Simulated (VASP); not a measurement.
# NaBe2Si2 (P1) in VASP: single point with PBE

Aim: the single point of NaBe2Si2 with PBE.

Everything below comes from runs of VASP 6.6.1. Logs are shortened: lines on timing, memory, paths and dates and some standing lists are left out, and cuts for length are marked.

**1. The cell of the first run**

The typed cell holds 5 atoms: a = 3.886 Å, b = 3.721 Å, c = 5.735 Å, α = 69.38°, β = 72.24°, γ = 89.45°.

**2. Single point, PBE, non-collinear spin, zero start, spin-orbit coupling**

Contents of INCAR:

```
SYSTEM = NaBe2Si2
PREC = Accurate
ENCUT = 520
EDIFF = 1E-7
ISMEAR = -1
SIGMA = 0.1
LREAL = .False.
LASPH = .True.
NELM = 150
ALGO = Normal
ISIF = 2
LWAVE = .False.
LCHARG = .False.
MAGMOM = 0 0 0 0 0 0 0 0 0 0 0 0 0 0 0
LORBIT = 11
LSORBIT = .True.
GGA_COMPAT = .False.
LORBMOM = .True.
GGA = PE
NBANDS = 34
```

Contents of KPOINTS:

```
Automatic mesh
0
Gamma
  5 5 4
  0 0.5 0.5
```

Contents of POSCAR:

```
NaBe2Si2
1.0
    0.0186940600      3.8850564400      0.0800242100
    3.7209934000      0.0186940600     -0.0521369100
    1.9398419200      1.8444376800     -5.0715140700
Si Be Na
2 2 1
Direct
    0.4066950000      0.3819140000      0.2109050000
    0.6302900000      0.6412140000      0.7812290000
    0.7863410000      0.2710870000      0.4929310000
    0.2830140000      0.7410660000      0.4764110000
    0.9989060000      0.9311520000      0.0079740000
```

Potentials or basis: VASP PAW PBE potentials, release 64 (Si, Be, Na_pv).

Run with:

```
cat potpaw_PBE.64/Si/POTCAR potpaw_PBE.64/Be/POTCAR potpaw_PBE.64/Na_pv/POTCAR > POTCAR
mpirun -np 1 vasp_ncl > vasp.out
```

OUTCAR:

```text
SYSTEM = NaBe2Si2
   PREC = Accurate
   ENCUT = 520
   EDIFF = 1E-7
   ISMEAR = -1
   LREAL = .False.
   LASPH = .True.
   NELM = 150
   ISIF = 2
   LORBIT = 11
   LSORBIT = .True.
   GGA = PE

 ion  position               nearest neighbor table
   1  0.407  0.382  0.211-   2 2.19   4 2.29   4 2.30   3 2.40   3 2.44   5 2.73   5 2.76
   2  0.630  0.641  0.781-   1 2.19   3 2.30   3 2.44   4 2.45   4 2.55   5 2.66   5 2.80
   3  0.786  0.271  0.493-   2 2.30   1 2.40   1 2.44   2 2.44
   4  0.283  0.741  0.476-   1 2.29   1 2.30   2 2.45   2 2.55
   5  0.999  0.931  0.008-   2 2.66   1 2.73   1 2.76   2 2.80

  LATTYP: Found a triclinic cell.
 ALAT       =     8.0912954164
 B/A-ratio  =     0.4802599938
 C/A-ratio  =     0.4599270456
 COS(alpha) =     0.0095439276
 COS(beta)  =     0.2194500597
 COS(gamma) =     0.7487614436

  Lattice vectors:

 A1 = (  -1.8185396000,  -5.9443692600,  -5.1794255800)
 A2 = (  -0.0186940600,  -3.8850564400,  -0.0800242100)
 A3 = (  -3.7209934000,  -0.0186940600,   0.0521369100)

Analysis of symmetry for initial positions (statically):
=====================================================================
 Subroutine PRICEL returns:
 Original cell was already a primitive cell.

 Routine SETGRP: Setting up the symmetry group for a
 triclinic supercell.

 Subroutine GETGRP returns: Found  1 space group operations
 (whereof  1 operations were pure point group operations)
 out of a pool of  2 trial point group operations.

The static configuration has the point symmetry C_1 .

Analysis of symmetry for dynamics (positions and initial velocities):
=====================================================================
 Subroutine PRICEL returns:
 Original cell was already a primitive cell.

 Routine SETGRP: Setting up the symmetry group for a
 triclinic supercell.

 Subroutine GETGRP returns: Found  1 space group operations
 (whereof  1 operations were pure point group operations)
 out of a pool of  2 trial point group operations.

The dynamic configuration has the point symmetry C_1 .

Analysis of structural, dynamic, and magnetic symmetry:
=====================================================================
 Subroutine PRICEL returns:
 Original cell was already a primitive cell.

 Routine SETGRP: Setting up the symmetry group for a
 triclinic supercell.

 Subroutine GETGRP returns: Found  1 space group operations
 (whereof  1 operations were pure point group operations)
 out of a pool of  2 trial point group operations.

The overall configuration has the point symmetry C_1 .

 Subroutine INISYM returns: Found  1 space group operations
 (whereof  1 operations are pure point group operations),
 and found     1 'primitive' translations

----------------------------------------------------------------------------------------

                                     Primitive cell

  volume of cell :      73.4686

  direct lattice vectors                    reciprocal lattice vectors
     0.018694060  3.885056440  0.080024210     0.000018458  0.255482418  0.092922389
     3.720993400  0.018694060 -0.052136910     0.270193263 -0.003403380  0.102110512
     1.939841920  1.844437680 -5.071514070    -0.002777388  0.004066285 -0.196763269

  length of vectors
     3.885925486  3.721405596  5.734561186     0.271856280  0.288864223  0.196824878

  position of ions in fractional coordinates (direct lattice)
     0.406695000  0.381914000  0.210905000
     0.630290000  0.641214000  0.781229000
     0.786341000  0.271087000  0.492931000
     0.283014000  0.741066000  0.476411000
     0.998906000  0.931152000  0.007974000

  ion indices of the primitive-cell ions
   primitive index   ion index
                 1           1
                 2           2
                 3           3
                 4           4
                 5           5

----------------------------------------------------------------------------------------

 KPOINTS: Automatic mesh

Automatic generation of k-mesh.
 Grid dimensions read from file:
 generate k-points for:    5    5    4

 Generating k-lattice:

  Cartesian coordinates                     Fractional coordinates (reciprocal lattice)
     0.000003692  0.051096484  0.018584478     0.200000000 -0.000000000 -0.000000000
[... 114 lines left out ...]
 fundamental gap:      0.0877734210
 Fermi energy:         5.3257452065

 k-point     1 :       0.0000    0.1000    0.1250
  band No.  band energies     occupation
      1     -18.6090      1.00000
      2     -18.6087      1.00000
      3     -18.4388      1.00000
      4     -18.4385      1.00000
      5     -18.4226      1.00000
      6     -18.4224      1.00000
[... 805 lines left out ...]
     30      11.1781      0.00000
     31      11.2798      0.00000

 [... further k-points ...]

 [bands above 31 left out]

------------------------ aborting loop because EDIFF is reached ----------------------------------------

  FORCE on cell =-STRESS in cart. coord.  units (eV):
  Direction    XX          YY          ZZ          XY          YZ          ZX
  --------------------------------------------------------------------------------------
  -------------------------------------------------------------------------------------
  Total        2.1135711     -0.0990340      0.3540130      0.1177679     -1.0510269      1.0837591
  in kB       46.0920198     -2.1596981      7.7201928      2.5682415    -22.9204273     23.6342388
  external PRESSURE =      17.2175048 kB  Pullay stress =       0.0000000 kB

 VOLUME and BASIS-vectors are now :
 -----------------------------------------------------------------------------
  energy-cutoff  :      520.00
  volume of cell :       73.47
      direct lattice vectors                 reciprocal lattice vectors
     0.018694060  3.885056440  0.080024210     0.000018458  0.255482418  0.092922389
     3.720993400  0.018694060 -0.052136910     0.270193263 -0.003403380  0.102110512
     1.939841920  1.844437680 -5.071514070    -0.002777388  0.004066285 -0.196763269

 POSITION                                       TOTAL-FORCE (eV/Angst)
 -----------------------------------------------------------------------------------
      1.83782      1.97617     -1.05697        -0.387701      0.189652     -2.632907
      3.91320      3.90163     -3.94501        -0.959285     -0.247149      3.152731
      1.97962      3.96923     -2.45111         0.095031     -0.190814     -0.088439
      3.68695      1.99209     -2.43211         0.068149      0.005174     -0.571911
      3.49895      3.91292     -0.00905         1.183806      0.243137      0.140526
 -----------------------------------------------------------------------------------
    total drift:                                0.000088      0.000070     -0.000051

  FREE ENERGIE OF THE ION-ELECTRON SYSTEM (eV)
  ---------------------------------------------------
  free  energy   TOTEN  =       -18.6739549548 eV

  energy  without entropy=      -18.6432542207  energy(sigma->0) =      -18.65860459

 orbital moment (x)

 # of ion     p       tot
 --------------------------------
  1        -0.000  -0.000
  2         0.000   0.000
  3        -0.000  -0.000
  4         0.000   0.000
  5        -0.000  -0.000
 --------------------------------
           -0.000  -0.000

 orbital moment (y)

 # of ion     p       tot
 --------------------------------
  1        -0.000  -0.000
  2         0.000   0.000
  3        -0.000  -0.000
  4         0.000   0.000
  5        -0.000  -0.000
 --------------------------------
           -0.000  -0.000

 orbital moment (z)

 # of ion     p       tot
 --------------------------------
  1        -0.000  -0.000
  2         0.000   0.000
  3         0.000   0.000
  4        -0.000  -0.000
  5        -0.000  -0.000
 --------------------------------
           -0.000  -0.000

 Spin-Orbit-Coupling matrix elements

 Ion:    1  E_soc:     -0.0003600
 l=   1
     0.0000000    -0.0000582    -0.0000630
    -0.0000582     0.0000000    -0.0000589
    -0.0000630    -0.0000589     0.0000000
 l=   2
     0.0000000     0.0000000     0.0000000     0.0000000     0.0000000
     0.0000000     0.0000000     0.0000000     0.0000000     0.0000000
     0.0000000     0.0000000     0.0000000     0.0000000     0.0000000
     0.0000000     0.0000000     0.0000000     0.0000000     0.0000000
     0.0000000     0.0000000     0.0000000     0.0000000     0.0000000
 l=   3
     0.0000000     0.0000000     0.0000000     0.0000000     0.0000000     0.0000000     0.0000000
     0.0000000     0.0000000     0.0000000     0.0000000     0.0000000     0.0000000     0.0000000
     0.0000000     0.0000000     0.0000000     0.0000000     0.0000000     0.0000000     0.0000000
     0.0000000     0.0000000     0.0000000     0.0000000     0.0000000     0.0000000     0.0000000
[... 69 lines left out ...]
 l=   2
     0.0000000     0.0000000     0.0000000     0.0000000     0.0000000
     0.0000000     0.0000000     0.0000000     0.0000000     0.0000000
     0.0000000     0.0000000     0.0000000     0.0000000     0.0000000
     0.0000000     0.0000000     0.0000000     0.0000000     0.0000000
     0.0000000     0.0000000     0.0000000     0.0000000     0.0000000
 l=   3
     0.0000000     0.0000000     0.0000000     0.0000000     0.0000000     0.0000000     0.0000000
     0.0000000     0.0000000     0.0000000     0.0000000     0.0000000     0.0000000     0.0000000
     0.0000000     0.0000000     0.0000000     0.0000000     0.0000000     0.0000000     0.0000000
     0.0000000     0.0000000     0.0000000     0.0000000     0.0000000     0.0000000     0.0000000
     0.0000000     0.0000000     0.0000000     0.0000000     0.0000000     0.0000000     0.0000000
     0.0000000     0.0000000     0.0000000     0.0000000     0.0000000     0.0000000     0.0000000
     0.0000000     0.0000000     0.0000000     0.0000000     0.0000000     0.0000000     0.0000000

 total charge

# of ion       s       p       d       tot
------------------------------------------
    1        0.751   0.985   0.000   1.736
    2        0.756   0.951   0.000   1.707
    3        0.374   0.555   0.000   0.929
    4        0.377   0.557   0.000   0.934
    5        0.082   6.016   0.000   6.098
--------------------------------------------------
tot          2.340   9.064   0.000  11.404

 magnetization (x)

# of ion       s       p       d       tot
------------------------------------------
    1        0.000  -0.000   0.000  -0.000
    2       -0.000  -0.000   0.000  -0.000
    3        0.000   0.000   0.000   0.000
    4        0.000   0.000   0.000   0.000
    5       -0.000   0.000   0.000   0.000
--------------------------------------------------
tot          0.000   0.000   0.000   0.000

 magnetization (y)

# of ion       s       p       d       tot
------------------------------------------
    1       -0.000  -0.000   0.000  -0.000
    2       -0.000  -0.000   0.000  -0.000
    3       -0.000  -0.000   0.000  -0.000
    4        0.000  -0.000   0.000  -0.000
    5        0.000  -0.000   0.000  -0.000
--------------------------------------------------
tot         -0.000  -0.000   0.000  -0.000

 magnetization (z)

# of ion       s       p       d       tot
------------------------------------------
    1       -0.000   0.000   0.000   0.000
    2        0.000   0.000   0.000   0.000
    3        0.000   0.000   0.000   0.000
    4        0.000   0.000   0.000   0.000
    5       -0.000  -0.000   0.000  -0.000
--------------------------------------------------
tot          0.000   0.000   0.000   0.000
```

Wall time 10 min (1 thread of Intel Xeon Platinum 8375C at 2.90GHz (Ice Lake), shared host); peak memory 0.57 GiB.

Results:

- Free energy: -18.6740 eV
- Pressure: 1.7 GPa
- Largest force: 3.305 eV/Å
- Net moment: 0.00 μB per cell
- Valence electrons inside the program's atomic spheres: Si 1.74, 1.71; Be 0.93; Na 6.10

Forces in eV/Å, atoms in the order of the input:
```
Si  -0.388  0.190 -2.633
Si  -0.959 -0.247  3.153
Be   0.095 -0.191 -0.088
Be   0.068  0.005 -0.572
Na   1.184  0.243  0.141
```

Stress tensor (GPa, compression positive):
```
 4.61  0.26  2.36
 0.26 -0.22 -2.29
 2.36 -2.29  0.77
```

Moments on the atoms (μB; x, y, z):
```
Si  0.00 0.00 0.00
Si  0.00 0.00 0.00
Be  0.00 0.00 0.00
Be  0.00 0.00 0.00
Na  0.00 0.00 0.00
```

Caveat: the k points lie up to 0.36 Å⁻¹ apart; forces of over 1 eV/Å act on the atoms, so gaps and moduli don't describe the material at rest.
